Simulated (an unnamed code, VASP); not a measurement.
## Two plane-wave programs on BaTiO3

```
CELL_PARAMETERS angstrom
2.74987 1.58763 2.25484
-2.74987 1.58763 2.25484
0.00000 -3.17527 2.25484
ATOMIC_POSITIONS crystal
Ba 0.00000 0.00000 0.00000
Ti 0.48450 0.48450 0.48450
O 0.50860 0.50860 0.01750
O 0.01750 0.50860 0.50860
O 0.50860 0.01750 0.50860
```

Alike in both runs: task single point; functional r2SCAN; k mesh 6 × 6 × 6; no spin polarisation.

```csv
,VASP,unnamed code
version,VASP 6.6.1,unnamed code
potentials or method,"VASP PAW PBE potentials, release 64 (Ba_sv, Ti_sv, O_h), cutoff 1480 eV","plane waves, PAW"
occupations,"gaussian, width 0.01 eV",fixed
valence electrons in the cell,40,40
```

VASP gave:

* pressure (GPa): 22.8
* traceless stress, the component that is largest in VASP (GPa): -0.84

Question: What did the unnamed code give for the same quantities?

Answer: Pressure (GPa): 20.2; traceless stress, the component that is largest in VASP (GPa): -0.79.

VASP's potentials were made for PBE, not for r2SCAN. The unnamed code's warnings: structure snapped to symmetry.

Spin-orbit coupling is off throughout.
